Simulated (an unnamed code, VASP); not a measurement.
## NbC, level by level in two programs

```xyz
2
Lattice="0.0000 2.1889 2.1889 2.1889 0.0000 2.1889 2.1889 2.1889 0.0000" Properties=species:S:1:pos:R:3 pbc="T T T"
Nb    0.0000    0.0000    0.0000
C     2.1889    2.1889    2.1889
```

Single points on this cell with VASP 6.6.1 and the unnamed code. Each row is one pair of runs. Alike in all rows: spin: off; k mesh: 10 × 10 × 10; smearing: fermi-dirac, width 0.05 eV; the unnamed code's potentials, cutoff: unnamed-code PAW, 420 eV.

```tsv
level	VASP's potentials, cutoff	gap on the k mesh at the Fermi level (eV), VASP	gap on the k mesh at the Fermi level (eV), the unnamed code	pressure (GPa), VASP	pressure (GPa), the unnamed code
LDA	VASP PAW LDA potentials, release 64 (Nb_sv, C), 600 eV	none	none	11.8	11.9
PBE	VASP PAW PBE potentials, release 64 (Nb_sv, C), 600 eV	none	none	24.6	25.3
PBEsol	VASP PAW PBE potentials, release 64 (Nb_sv, C), 600 eV	none	?	16.7	?
```

Q: Fill in what the unnamed code gave in row 3.

A: gap on the k mesh at the Fermi level (eV): none; pressure (GPa): 17.3.

A gap of «none» marks a metal or a gap that the smearing closes.

The unnamed code was a development build.
